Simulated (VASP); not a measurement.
# YN: single point with PBE

Crystal: YN.

```
Y N
1.0
     0.00000    2.47722    2.47722
     2.47722    0.00000    2.47722
     2.47722    2.47722    0.00000
Y N
1 1
Direct
  0.00000 0.00000 0.00000
  0.50000 0.50000 0.50000
```

```
Program                : VASP 6.6.1
Task                   : single point
Functional             : PBE
Potentials or basis    : VASP PAW PBE potentials, release 64 (Y_sv, N)
Cutoff                 : 600 eV
k mesh                 : 12 × 12 × 12
Occupations            : gaussian, width 0.01 eV
Spin                   : no spin polarisation
Dipole correction      : no
Further INCAR settings : ALGO = Normal; EDIFF = 1e-06; NBANDS = 15
```

The pressure is -4.6 GPa and the band gap on the k mesh is 0.26 eV (least direct gap 0.67 eV).

Levels at points of the mesh, in eV from the valence-band top:
```
           k point  band 6  band 7  band 8  band 9  band 10  band 11
(0.00, 0.00, 0.00)    0.00    0.00    0.00    3.08     3.08     3.08
(0.50, 0.00, 0.00)   -3.97   -2.14   -2.14    5.49     6.14     6.14
(0.50, 0.50, 0.00)   -1.57   -0.42   -0.42    0.26     6.60     6.82
```

Wall time 16 s on 1 thread of Intel(R) Xeon(R) 6975P-C (Granite Rapids), with other jobs on the host, peak memory 0.2 GiB.

Caveat: the cell stands under tension; semilocal functionals underestimate gaps, and a narrow one can read as zero. A k mesh can miss the band edges.
